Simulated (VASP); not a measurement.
Input of a VASP 6.6.1 run:

Contents of INCAR:

```
PREC = Accurate
ENCUT = 600
EDIFF = 1E-7
ISMEAR = 0
SIGMA = 0.1
LREAL = False
LASPH = True
NELM = 120
ALGO = Normal
ISIF = 3
LWAVE = False
LCHARG = False
GGA = PE
IBRION = 2
NSW = 90
EDIFFG = -0.04
GGA_COMPAT = False
NELMIN = 4
```

File KPOINTS:

```
regular mesh
0
Gamma
  6 6 6
```

POSCAR

```
RuC3
1.0
    0.0000000000      2.7314491698      2.7314491698
    2.7314491698      0.0000000000      2.7314491698
    2.7314491698      2.7314491698      0.0000000000
Ru C
1 3
Direct
    0.0000000000      0.0000000000      0.0000000000
    0.5000000000      0.5000000000      0.5000000000
    0.2500000000      0.2500000000      0.2500000000
    0.7500000000      0.7500000000      0.7500000000
```

Potentials or basis: VASP PAW PBE potentials, release 64 (Ru_pv, C).

Run with:

```console
$ cat potpaw_PBE.64/Ru_pv/POTCAR potpaw_PBE.64/C/POTCAR > POTCAR
$ mpirun -np 1 vasp_std > vasp.out
```

Predict the band gap on the k mesh.

zero (bands 13 and 14 overlap by 2.27 eV).

Estimate the relaxed volume.

8.57 Å³/atom.

What does it give for the relaxed cell?

a = 3.647 Å, b = 3.647 Å, c = 3.647 Å, α = 60.00°, β = 60.00°, γ = 60.00°.

Step by step:
| step | energy change (eV) | largest force (eV/Å) | pressure (GPa) | volume (Å³) |
| --- | --- | --- | --- | --- |
| 1 | 0.0000 | 0.0000 | -30.25 | 40.76 |
| 2 | -0.3131 | 0.0000 | 38.71 | 30.43 |
| 3 | -0.7262 | 0.0000 | -0.61 | 34.30 |

Caveat: the volume moved by over 15 % at a fixed basis, so the end points are rough.

The PBE cell relaxation behind this (4 atoms in its input) needed 56 s (wall time) on one MPI rank of Intel Xeon 8481C. The host was shared with other jobs, which can slow a run.
